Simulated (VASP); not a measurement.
# P (Cmmm) in VASP: single point with PBE

Aim: the single point of P with PBE.

Everything below comes from runs of VASP 6.6.1. Logs are shortened: lines on timing, memory, paths and dates and some standing lists are left out, and cuts for length are marked.

## Step 1: The cell of the first run

The structure is orthorhombic, space group Cmmm (No. 65). The conventional cell has a = 2.506 Å, b = 4.803 Å, c = 2.456 Å, α = 90.00°, β = 90.00°, γ = 90.00°. P (site symmetry mmm) has 8 P at 2.46 to 2.71 Å within 3.2 Å.

## Step 2: Single point, PBE

File INCAR:

```
SYSTEM = P
ALGO = Normal
EDIFF = 1E-6
ENCUT = 500
GGA = PE
GGA_COMPAT = .FALSE.
ISIF = 2
ISMEAR = 0
LASPH = .TRUE.
LCHARG = .TRUE.
LELF = .TRUE.
LREAL = .FALSE.
LVHAR = .TRUE.
LWAVE = .FALSE.
NBANDS = 8
NELM = 120
PREC = Accurate
SIGMA = 0.1
```

File KPOINTS:

```
k-points
0
G
  24 24 22
  0 0 0
```

File POSCAR:

```
P
1.0
    1.2530348917     -2.4014995684      0.0000000000
    1.2530348917      2.4014995684      0.0000000000
    0.0000000000      0.0000000000      2.4560393962
P
1
Direct
    0.0000000000      0.0000000000      0.0000000000
```

Potentials or basis: VASP PAW PBE potentials, release 64 (P).

The run is started by

```
cat potpaw_PBE.64/P/POTCAR > POTCAR
mpirun -np 1 vasp_std > vasp.out
```

OUTCAR:

```text
SYSTEM = P
   EDIFF = 1E-6
   ENCUT = 500
   GGA = PE
   ISIF = 2
   ISMEAR = 0
   LASPH = .TRUE.
   LREAL = .FALSE.
   NELM = 120
   PREC = Accurate

 ion  position               nearest neighbor table
   1  0.000  0.000  0.000-

  LATTYP: Found a base centered orthorhombic cell.
 ALAT       =     2.5060697834
 B/A-ratio  =     1.9165464460
 C/A-ratio  =     0.9800363152

  Lattice vectors:

 A1 = (   1.2530348917,  -2.4014995684,   0.0000000000)
 A2 = (   1.2530348917,   2.4014995684,   0.0000000000)
 A3 = (   0.0000000000,   0.0000000000,   2.4560393962)

Analysis of symmetry for initial positions (statically):
=====================================================================
 Subroutine PRICEL returns:
 Original cell was already a primitive cell.

 Routine SETGRP: Setting up the symmetry group for a
 base centered orthorhombic supercell.

 Subroutine GETGRP returns: Found  8 space group operations
 (whereof  8 operations were pure point group operations)
 out of a pool of  8 trial point group operations.

The static configuration has the point symmetry D_2h.

Analysis of symmetry for dynamics (positions and initial velocities):
=====================================================================
 Subroutine PRICEL returns:
 Original cell was already a primitive cell.

 Routine SETGRP: Setting up the symmetry group for a
 base centered orthorhombic supercell.

 Subroutine GETGRP returns: Found  8 space group operations
 (whereof  8 operations were pure point group operations)
 out of a pool of  8 trial point group operations.

The dynamic configuration has the point symmetry D_2h.

 Subroutine INISYM returns: Found  8 space group operations
 (whereof  8 operations are pure point group operations),
 and found     1 'primitive' translations

----------------------------------------------------------------------------------------

                                     Primitive cell

  volume of cell :      14.7812

  direct lattice vectors                    reciprocal lattice vectors
     1.253034892 -2.401499568  0.000000000     0.399031187 -0.208203244  0.000000000
     1.253034892  2.401499568  0.000000000     0.399031187  0.208203244  0.000000000
     0.000000000  0.000000000  2.456039396     0.000000000  0.000000000  0.407159593

  length of vectors
     2.708744472  2.708744472  2.456039396     0.450082747  0.450082747  0.407159593

  position of ions in fractional coordinates (direct lattice)
     0.000000000  0.000000000  0.000000000

  ion indices of the primitive-cell ions
   primitive index   ion index
                 1           1

----------------------------------------------------------------------------------------

 KPOINTS: k-points

Automatic generation of k-mesh.
 Grid dimensions read from file:
 generate k-points for:   24   24   22

 Generating k-lattice:

  Cartesian coordinates                     Fractional coordinates (reciprocal lattice)
     0.016626299 -0.008675135  0.000000000     0.041666667 -0.000000000  0.000000000
     0.016626299  0.008675135  0.000000000    -0.000000000  0.041666667  0.000000000
     0.000000000  0.000000000  0.018507254     0.000000000  0.000000000  0.045454545

  Length of vectors
     0.018753448  0.018753448  0.018507254

  Shift w.r.t. Gamma in fractional coordinates (k-lattice)
     0.000000000  0.000000000  0.000000000

 Subroutine IBZKPT returns following result:
 ===========================================

 Found   1884 irreducible k-points:

 Following reciprocal coordinates:
            Coordinates               Weight
  0.000000  0.000000  0.000000      1.000000
  0.041667 -0.000000  0.000000      4.000000
  0.083333  0.000000  0.000000      4.000000
  0.125000 -0.000000  0.000000      4.000000
  0.166667 -0.000000  0.000000      4.000000
  0.208333 -0.000000  0.000000      4.000000
[... 16 lines left out ...]
  0.416667  0.041667  0.000000      4.000000
  0.458333  0.041667  0.000000      4.000000
 [... further k-points ...]
   k-points           NKPTS =   1884   k-points in BZ     NKDIM =   1884   number of bands    NBANDS=      8
   number of dos      NEDOS =    301   number of ions     NIONS =      1
   total plane-waves  NPLWV =   7200
   dimension x,y,z NGX =    20 NGY =   20 NGZ =   18
   dimension x,y,z NGXF=    40 NGYF=   40 NGZF=   36
   ions per type =               1
   NGX,Y,Z   is equivalent  to a cutoff of  12.27, 12.27, 12.18 a.u.
   NGXF,Y,Z  is equivalent  to a cutoff of  24.55, 24.55, 24.37 a.u.
 SYSTEM =  P
   PREC   = accura    normal or accurate (medium, high low for compatibility)
   ISTART =      0    job   : 0-new  1-cont  2-samecut
   ICHARG =      2    charge: 1-file 2-atom 10-const
   ISPIN  =      1    spin polarized calculation?
   LNONCOLLINEAR =      F non collinear calculations
   LSORBIT =      F    spin-orbit coupling
   LASPH  =      T    aspherical Exc in radial PAW
   ENCUT  =  500.0 eV  36.75 Ry    6.06 a.u.   4.94  4.94  4.48*2*pi/ulx,y,z
   NELM   =    120;   NELMIN=  2; NELMDL= -5     # of ELM steps
   EDIFF  = 0.1E-05   stopping-criterion for ELM
   LREAL  =      F    real-space projection
   EDIFFG = 0.1E-04   stopping-criterion for IOM
   NSW    =      0    number of steps for IOM
   IBRION =     -1    ionic relax: 0-MD 1-quasi-New 2-CG
   NFREE  =      0    steps in history (QN), initial steepest desc. (CG)
   ISIF   =      2    stress and relaxation
   ISYM   =      2    0-nonsym 1-usesym 2-fastsym
   POTIM  = 0.5000    time-step for ionic-motion
   TEBEG  =    0.0;   TEEND  =   0.0 temperature during run
   PSTRESS=    0.0 pullay stress
   NELECT =       5.0000    total number of electrons
   NUPDOWN=      -1.0000    fix difference up-down
   EMIN   =  10.00;   EMAX   =-10.00  energy-range for DOS
   EFERMI =   0.00;   METHOD = LEGACY
   ISMEAR =     0;   SIGMA  =   0.10  broadening in eV -4-tet -1-fermi 0-gaus
   EFERMI_NEDOS =   21; number of points for ismear=-14 and -15
   IALGO  =     38    algorithm
   IMIX   =      4    mixing-type and parameters
     AMIX     =   0.40;   BMIX     =  1.00
     AMIX_MAG =   1.60;   BMIX_MAG =  1.00
  volume/ion in A,a.u.               =      14.78        99.75
  Fermi-wavevector in a.u.,A,eV,Ry     =   1.140673  2.155559 17.703015  1.301135
  Thomas-Fermi vector in A             =   2.277375
   LORBIT       =      0    0 simple, 1 ext, 2 COOP (PROOUT), +10 PAW based schemes
   GGA     = PE    functional components
   LHFCALC =     F    Hartree Fock is set to
   AEXX    =    0.0000 exact exchange contribution
   IVDW    =     0    specifies the selected vdW correction
   LEPSILON=     F    determine dielectric tensor
   LRPA    =     F    only Hartree local field effects (RPA)
 non-spin polarized calculation
 Gauss-broadening in eV      SIGMA  =   0.10
  energy-cutoff  :      500.00
  volume of cell :       14.78
 maximum number of plane-waves:       392
   NGX =  9   NGY =  9   NGZ =  9

 number of electron       4.9999999 magnetization

 Free energy of the ion-electron system (eV)
  ---------------------------------------------------
  ext. energy  EPLUGINS =         0.00000000
  ---------------------------------------------------
  free energy    TOTEN  =        -4.93183446 eV

  energy without entropy =       -4.93000433  energy(sigma->0) =       -4.93091940

 E-fermi :   9.5365     XC(G=0): -11.2984

 val. band max:        9.5358977529   @ k =  -0.3750   0.2500   0.2273
 cond. band min:       9.5435163039   @ k =  -0.3750   0.0833   0.0000
 fundamental gap:      0.0076185510
 Fermi energy:         9.5365198670

 k-point     1 :       0.0000    0.0000    0.0000
  band No.  band energies     occupation
      1      -6.8070      2.00000
      2      14.3010      0.00000
      3      14.4772      0.00000
      4      16.4084      0.00000
      5      16.5658      0.00000
      6      19.3142      0.00000
      7      22.8740      0.00000
      8      25.6032      0.00000

 k-point     2 :       0.0417   -0.0000    0.0000
  band No.  band energies     occupation
      1      -6.7581      2.00000
      2      14.1137      0.00000
      3      14.5161      0.00000
      4      15.7154      0.00000
      5      16.9640      0.00000
      6      19.6361      0.00000
      7      22.4767      0.00000
      8      25.7919      0.00000

 k-point     3 :       0.0833    0.0000    0.0000
  band No.  band energies     occupation
      1      -6.6115      2.00000
      2      13.6076      0.00000
      3      14.6323      0.00000
      4      14.6795      0.00000
      5      17.3291      0.00000
      6      20.2509      0.00000
      7      21.8050      0.00000
      8      26.3286      0.00000

 k-point     4 :       0.1250   -0.0000    0.0000
  band No.  band energies     occupation
      1      -6.3676      2.00000
      2      12.7314      0.00000
      3      13.7072      0.00000
      4      14.8245      0.00000
      5      17.5635      0.00000
      6      20.3360      0.00000
      7      21.9474      0.00000
      8      27.1359      0.00000

 k-point     5 :       0.1667   -0.0000    0.0000
  band No.  band energies     occupation
      1      -6.0272      2.00000
      2      11.4426      0.00000
      3      13.0253      0.00000
      4      15.0903      0.00000
      5      17.4933      0.00000
      6      20.1314      0.00000
      7      22.9075      0.00000
      8      28.1148      0.00000

 k-point     6 :       0.2083   -0.0000    0.0000
  band No.  band energies     occupation
      1      -5.5915      2.00000
      2       9.9895      0.00000
      3      12.4899      0.00000
      4      15.4257      0.00000
      5      17.0840      0.00000
      6      20.2842      0.00000
      7      24.0941      0.00000
      8      29.1553      0.00000

 k-point     7 :       0.2500   -0.0000    0.0000
  band No.  band energies     occupation
      1      -5.0625      2.00000
      2       8.5011      2.00000
      3      12.0355      0.00000
      4      15.8243      0.00000
      5      16.5324      0.00000
      6      20.7108      0.00000
      7      25.3903      0.00000
      8      28.9258      0.00000
[... 133 lines left out ...]
 k-point    20 :       0.2917    0.0417    0.0000
  band No.  band energies     occupation
      1      -4.0111      2.00000
      2       6.1814      2.00000
      3      11.5363      0.00000
      4      15.7432      0.00000
      5      16.5854      0.00000
      6      21.5548      0.00000
      7      26.5476      0.00000
      8      27.0894      0.00000

 k-point    21 :       0.3333    0.0417    0.0000
  band No.  band energies     occupation
      1      -3.2613      2.00000
      2       4.8092      2.00000
      3      11.1424      0.00000
      4      15.4206      0.00000
      5      17.0807      0.00000
      6      22.2819      0.00000
      7      26.0815      0.00000
      8      27.7582      0.00000

 k-point    22 :       0.3750    0.0417    0.0000
  band No.  band energies     occupation
      1      -2.4488      2.00000
      2       3.5254      2.00000
      3      10.8147      0.00000
      4      15.2067      0.00000
      5      17.5566      0.00000
      6      23.0165      0.00000
      7      25.2192      0.00000
      8      28.4844      0.00000

 k-point    23 :       0.4167    0.0417    0.0000
  band No.  band energies     occupation
      1      -1.6240      2.00000
      2       2.3887      2.00000
      3      10.5588      0.00000
      4      15.1011      0.00000
      5      17.9480      0.00000
      6      23.6802      0.00000
      7      24.5742      0.00000
      8      28.4058      0.00000

 k-point    24 :       0.4583    0.0417    0.0000
  band No.  band energies     occupation
      1      -0.9846      2.00000
      2       1.6014      2.00000
      3      10.3789      0.00000
      4      15.1014      0.00000
      5      18.1660      0.00000
      6      24.1087      0.00000
      7      24.2394      0.00000
      8      28.1363      0.00000

 [... further k-points ...]

------------------------ aborting loop because EDIFF is reached ----------------------------------------

  FORCE on cell =-STRESS in cart. coord.  units (eV):
  Direction    XX          YY          ZZ          XY          YZ          ZX
  --------------------------------------------------------------------------------------
  -------------------------------------------------------------------------------------
  Total       -0.0232380     -0.0105456     -0.0223061     -0.0000000      0.0000000      0.0000000
  in kB       -2.5188249     -1.1430605     -2.4178159     -0.0000000      0.0000000      0.0000000
  external PRESSURE =      -2.0265671 kB  Pullay stress =       0.0000000 kB

 VOLUME and BASIS-vectors are now :
 -----------------------------------------------------------------------------
  energy-cutoff  :      500.00
  volume of cell :       14.78
      direct lattice vectors                 reciprocal lattice vectors
     1.253034892 -2.401499568  0.000000000     0.399031187 -0.208203244  0.000000000
     1.253034892  2.401499568  0.000000000     0.399031187  0.208203244  0.000000000
     0.000000000  0.000000000  2.456039396     0.000000000  0.000000000  0.407159593

 POSITION                                       TOTAL-FORCE (eV/Angst)
 -----------------------------------------------------------------------------------
      0.00000      0.00000      0.00000         0.000000      0.000000      0.000000
 -----------------------------------------------------------------------------------
    total drift:                               -0.000000     -0.000000      0.000000

  FREE ENERGIE OF THE ION-ELECTRON SYSTEM (eV)
  ---------------------------------------------------
  free  energy   TOTEN  =        -4.9318344576 eV

  energy  without entropy=       -4.9300043342  energy(sigma->0) =       -4.93091940
```

Run time: 73 s. Hardware: 1 thread of Intel Xeon Platinum 8375C at 2.90GHz (Ice Lake), shared host; peak memory 0.27 GiB.

What came out:

| Item | Value |
| --- | --- |
| Free energy | -4.9318 eV |
| Pressure | -0.2 GPa |
| Band gap on the k mesh | zero (an odd number of electrons rules out a gap without spin polarisation) |

Caveat: an odd number of electrons without spin polarisation forces a metal; a magnetic or distorted state may lie lower.
